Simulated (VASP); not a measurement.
## Zr3H: single point with PBE

Crystal: Zr3H.

```
Zr H
1.0
     3.22187    0.00000    0.00000
    -1.61094    2.79022    0.00000
     0.00000    0.00000   15.77697
Zr H
6 2
Cartesian
  0.0000 1.8601 1.3535
  1.6109 0.9301 9.2420
  0.0000 1.8601 6.5350
  1.6109 0.9301 14.4235
  0.0000 1.8601 11.8327
  1.6109 0.9301 3.9442
  0.0000 0.0000 0.0000
  0.0000 0.0000 7.8885
```

The cell was generated, and may not be a known phase.

| Item | Value |
| --- | --- |
| Program | VASP 6.6.1 |
| Task | single point |
| Functional | PBE |
| Potentials or basis | VASP PAW PBE potentials, release 64 (Zr_sv, H) |
| Cutoff | 520 eV |
| k mesh | 6 × 6 × 2 |
| Occupations | gaussian, width 0.2 eV |
| Spin | no spin polarisation |

- Pressure: 0.5 GPa
- Largest force: 0.016 eV/Å
- Band gap on the k mesh: zero (bands 37 and 38 overlap by 0.83 eV)

Forces in eV/Å, atoms in the order of the input:
```
Zr   0.000  0.000 -0.016
Zr   0.000  0.000 -0.016
Zr   0.000  0.000  0.016
Zr   0.000  0.000  0.016
Zr   0.000  0.000  0.000
Zr   0.000  0.000  0.000
H    0.000  0.000  0.000
H    0.000  0.000  0.000
```

Stress tensor (GPa, compression positive):
```
0.37 0.00 0.00
0.00 0.37 0.00
0.00 0.00 0.70
```

Levels at points of the mesh, in eV from the Fermi level:
| k point | band 34 | band 35 | band 36 | band 37 | band 38 | band 39 |
| --- | --- | --- | --- | --- | --- | --- |
| (0.00, 0.00, 0.00) | 0.30 | 0.36 | 0.54 | 0.54 | 0.72 | 0.72 |
| (0.50, 0.00, 0.00) | -1.35 | -1.13 | -0.66 | 0.34 | 0.52 | 0.74 |
| (0.00, 0.00, 0.50) | 0.18 | 0.62 | 0.62 | 0.62 | 0.62 | 0.62 |
| (0.50, 0.00, 0.50) | -1.20 | -1.07 | -1.07 | 0.56 | 0.56 | 0.70 |

Wall time 89 s on 1 thread of Intel(R) Xeon(R) Platinum 8488C (Sapphire Rapids), with other jobs on the host, peak memory 0.27 GiB.

Caveat: the k points lie up to 0.38 Å⁻¹ apart, too coarse for converged energies and pressures of a metal.
